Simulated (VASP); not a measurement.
Here is a VASP 6.6.1 calculation.

File INCAR:

```
SYSTEM = Rh
ALGO = Normal ; EDIFF = 1E-6
ENCUT = 520 ; GGA = PE
ISIF = 2 ; ISMEAR = -5
LASPH = .True. ; LCHARG = .False.
LREAL = .False. ; LWAVE = .False.
NBANDS = 22 ; NELM = 80
PREC = Accurate ; SIGMA = 0.1
```

File KPOINTS:

```
k-points
0
Gamma
  18 18 18
  0 0 0
```

The input POSCAR:

```
Rh
1.0
   -2.0928111895      2.0928111895      1.1588924811
    2.0928111895     -2.0928111895      1.1588924811
    2.0928111895      2.0928111895     -1.1588924811
Rh
2
Direct
   -0.3750000000     -0.1250000000     -0.2500000000
    0.3750000000      0.1250000000      0.2500000000
```

Potentials or basis: VASP PAW PBE potentials, release 64 (Rh_pv).

Run with:

```sh
$ cat potpaw_PBE.64/Rh_pv/POTCAR > POTCAR
$ mpirun -np 1 vasp_std > vasp.out
```

Q: Predict the band gap on the k mesh.

A: Zero (bands 15 and 16 overlap by 4.03 eV).

Q: What does it give for the pressure?

A: 254.8 GPa.

Stress tensor (GPa, compression positive):
```
255.36   0.00   0.00
  0.00 255.36   0.00
  0.00   0.00 253.68
```

Caveat: the cell stands under pressure; tetrahedron occupations give inexact forces and stress in metals.

The PBE single point behind this (2 atoms in its input) took 3 min (wall time) on one MPI rank of virtual AMD Turin. The host was shared with other jobs, which can slow a run.
